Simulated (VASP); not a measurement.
# Pt (Fm-3m) in VASP: single point with PBEsol+D4

Aim: the single point of Pt with PBEsol+D4.

Program: VASP 6.6.1. These are calculated values, not measurements. Logs are shortened: lines on timing, memory, paths and dates and some standing lists are left out, and cuts for length are marked.

### Step 1. The cell of the first run

The structure is cubic, space group Fm-3m (No. 225). Conventional cell: a = 3.899 Å, b = 3.899 Å, c = 3.899 Å, α = 90.00°, β = 90.00°, γ = 90.00°. Pt (site symmetry m-3m) has 12 Pt at 2.76 Å within 3.6 Å.

### Step 2. Single point, PBEsol+D4

File INCAR:

```
  ALGO = Normal
  EDIFF = 1E-6
  ENCUT = 500
  GGA = PS
  GGA_COMPAT = False
  ISIF = 2
  ISMEAR = 0
  IVDW = 13
  LASPH = True
  LCHARG = False
  LREAL = False
  LWAVE = False
  NBANDS = 11
  NELM = 120
  PREC = Accurate
  SIGMA = 0.1
```

File KPOINTS:

```
k-points
0
Gamma
  18 18 18
```

File POSCAR:

```
Pt
1.0
    0.0000000000      1.9492986174      1.9492986174
    1.9492986174      0.0000000000      1.9492986174
    1.9492986174      1.9492986174      0.0000000000
Pt
1
Direct
    0.0000000000      0.0000000000      0.0000000000
```

Potentials or basis: VASP PAW PBE potentials, release 64 (Pt).

The run is started by

```console
$ cat potpaw_PBE.64/Pt/POTCAR > POTCAR
$ mpirun -np 1 vasp_std > vasp.out
```

OUTCAR:

```text
EDIFF = 1E-6
   ENCUT = 500
   GGA = PS
   ISIF = 2
   ISMEAR = 0
   IVDW = 13
   LASPH = True
   LREAL = False
   NELM = 120
   PREC = Accurate

 ion  position               nearest neighbor table
   1  0.000  0.000  0.000-

  LATTYP: Found a face centered cubic cell.
 ALAT       =     3.8985972348

  Lattice vectors:

 A1 = (   0.0000000000,   1.9492986174,   1.9492986174)
 A2 = (   1.9492986174,   0.0000000000,   1.9492986174)
 A3 = (   1.9492986174,   1.9492986174,   0.0000000000)

Analysis of symmetry for initial positions (statically):
=====================================================================
 Subroutine PRICEL returns:
 Original cell was already a primitive cell.

 Routine SETGRP: Setting up the symmetry group for a
 face centered cubic supercell.

 Subroutine GETGRP returns: Found 48 space group operations
 (whereof 48 operations were pure point group operations)
 out of a pool of 48 trial point group operations.

The static configuration has the point symmetry O_h .

Analysis of symmetry for dynamics (positions and initial velocities):
=====================================================================
 Subroutine PRICEL returns:
 Original cell was already a primitive cell.

 Routine SETGRP: Setting up the symmetry group for a
 face centered cubic supercell.

 Subroutine GETGRP returns: Found 48 space group operations
 (whereof 48 operations were pure point group operations)
 out of a pool of 48 trial point group operations.

The dynamic configuration has the point symmetry O_h .

 Subroutine INISYM returns: Found 48 space group operations
 (whereof 48 operations are pure point group operations),
 and found     1 'primitive' translations

----------------------------------------------------------------------------------------

                                     Primitive cell

  volume of cell :      14.8138

  direct lattice vectors                    reciprocal lattice vectors
     0.000000000  1.949298617  1.949298617    -0.256502516  0.256502516  0.256502516
     1.949298617  0.000000000  1.949298617     0.256502516 -0.256502516  0.256502516
     1.949298617  1.949298617  0.000000000     0.256502516  0.256502516 -0.256502516

  length of vectors
     2.756724542  2.756724542  2.756724542     0.444275390  0.444275390  0.444275390

  position of ions in fractional coordinates (direct lattice)
     0.000000000  0.000000000  0.000000000

  ion indices of the primitive-cell ions
   primitive index   ion index
                 1           1

----------------------------------------------------------------------------------------
[... 80 lines left out ...]
   PSTRESS=    0.0 pullay stress
   NELECT =      10.0000    total number of electrons
   NUPDOWN=      -1.0000    fix difference up-down
   EMIN   =  10.00;   EMAX   =-10.00  energy-range for DOS
   EFERMI =   0.00;   METHOD = LEGACY
   ISMEAR =     0;   SIGMA  =   0.10  broadening in eV -4-tet -1-fermi 0-gaus
   EFERMI_NEDOS =   21; number of points for ismear=-14 and -15
   IALGO  =     38    algorithm
   IMIX   =      4    mixing-type and parameters
     AMIX     =   0.40;   BMIX     =  1.00
     AMIX_MAG =   1.60;   BMIX_MAG =  1.00
  volume/ion in A,a.u.               =      14.81        99.97
  Fermi-wavevector in a.u.,A,eV,Ry     =   1.436106  2.713847 28.060657  2.062400
  Thomas-Fermi vector in A             =   2.555331
   LORBIT       =      0    0 simple, 1 ext, 2 COOP (PROOUT), +10 PAW based schemes
   GGA     = PS    functional components
   LHFCALC =     F    Hartree Fock is set to
   AEXX    =    0.0000 exact exchange contribution
   IVDW    =    13    specifies the selected vdW correction
   LEPSILON=     F    determine dielectric tensor
   LRPA    =     F    only Hartree local field effects (RPA)
 non-spin polarized calculation
 Gauss-broadening in eV      SIGMA  =   0.10
  energy-cutoff  :      500.00
  volume of cell :       14.81
 maximum number of plane-waves:       388
   NGX =  9   NGY =  9   NGZ =  9

 number of electron      10.0000000 magnetization

 Free energy of the ion-electron system (eV)
  ---------------------------------------------------
  ext. energy  EPLUGINS =         0.00000000
  ---------------------------------------------------
  free energy    TOTEN  =        -6.96279507 eV

  energy without entropy =       -6.95241687  energy(sigma->0) =       -6.95760597

 E-fermi :  11.4471     XC(G=0): -13.7346

 val. band max:       11.4428434450   @ k =  -0.3889   0.3889   0.1667
 cond. band min:      11.4472702739   @ k =  -0.3333   0.3889   0.1111
 fundamental gap:      0.0044268289
 Fermi energy:        11.4471347811

 k-point     1 :       0.0000    0.0000    0.0000
  band No.  band energies     occupation
      1       0.9444      2.00000
      2       7.5259      2.00000
      3       7.5259      2.00000
      4       7.5259      2.00000
      5       9.7690      2.00000
      6       9.7690      2.00000
      7      26.0170      0.00000
      8      31.0760      0.00000
      9      31.0760      0.00000
     10      31.0760      0.00000
     11      36.4406      0.00000
[... 309 lines left out ...]
 k-point    24 :      -0.2222    0.0556    0.0000
  band No.  band energies     occupation
      1       3.0244      2.00000
      2       7.0090      2.00000
      3       7.9305      2.00000
      4       8.0012      2.00000
      5       9.5589      2.00000
      6      10.2645      2.00000
      7      25.1825      0.00000
      8      28.0156      0.00000
      9      32.6596      0.00000
     10      34.0330      0.00000
     11      35.3001      0.00000

 [... further k-points ...]

------------------------ aborting loop because EDIFF is reached ----------------------------------------

  DFT-D4 for vdW energy calculation

  Edisp (eV):   -0.45818

  FORCE on cell =-STRESS in cart. coord.  units (eV):
  Direction    XX          YY          ZZ          XY          YZ          ZX
  --------------------------------------------------------------------------------------
  -------------------------------------------------------------------------------------
  Total      -0.03665    -0.03665    -0.03665     0.00000     0.00000     0.00000
  in kB      -3.96345    -3.96345    -3.96345     0.00000     0.00000     0.00000
  external pressure =       -3.96 kB  Pullay stress =        0.00 kB

 VOLUME and BASIS-vectors are now :
 -----------------------------------------------------------------------------
  energy-cutoff  :      500.00
  volume of cell :       14.81
      direct lattice vectors                 reciprocal lattice vectors
     0.000000000  1.949298617  1.949298617    -0.256502516  0.256502516  0.256502516
     1.949298617  0.000000000  1.949298617     0.256502516 -0.256502516  0.256502516
     1.949298617  1.949298617  0.000000000     0.256502516  0.256502516 -0.256502516

 POSITION                                       TOTAL-FORCE (eV/Angst)
 -----------------------------------------------------------------------------------
      0.00000      0.00000      0.00000         0.000000      0.000000      0.000000
 -----------------------------------------------------------------------------------
    total drift:                                0.000000      0.000000      0.000000

  FREE ENERGIE OF THE ION-ELECTRON SYSTEM (eV)
  ---------------------------------------------------
  free  energy   TOTEN  =        -7.4209782867 eV

  energy  without entropy=       -7.4106000860  energy(sigma->0) =       -7.41578919
```

stdout:

```text
POSCAR found type information on POSCAR Pt
 POSCAR found :  1 types and       1 ions
 scaLAPACK will be used
 -----------------------------------------------------------------------------
|                                                                             |
|                                                                             |
|     You enforced a specific xc type in the INCAR file but a different       |
|     I HOPE YOU KNOW WHAT YOU ARE DOING!                                     |
|                                                                             |
 -----------------------------------------------------------------------------

 LDA part: xc-table for (Slater+PW92), standard interpolation
 POSCAR, INCAR and KPOINTS ok, starting setup
 FFT: planning ... GRIDC
 FFT: planning ... GRID_SOFT
 FFT: planning ... GRID
 WAVECAR not read
 entering main loop
```

Run time: 36 s. Hardware: 1 thread of Intel Xeon 8259CL, shared host; peak memory 0.15 GiB.

What came out:

| Quantity | Value |
| --- | --- |
| Free energy | -7.4210 eV |
| Pressure | -0.4 GPa |
| Band gap on the k mesh | zero (bands 5 and 6 overlap by 2.30 eV) |
| Dispersion energy per atom | -0.458 eV |

Caveat: the PAW data sets were made with another functional, which shifts forces and pressure a little; spin-orbit coupling is left out, which moves the levels of the heavy elements.
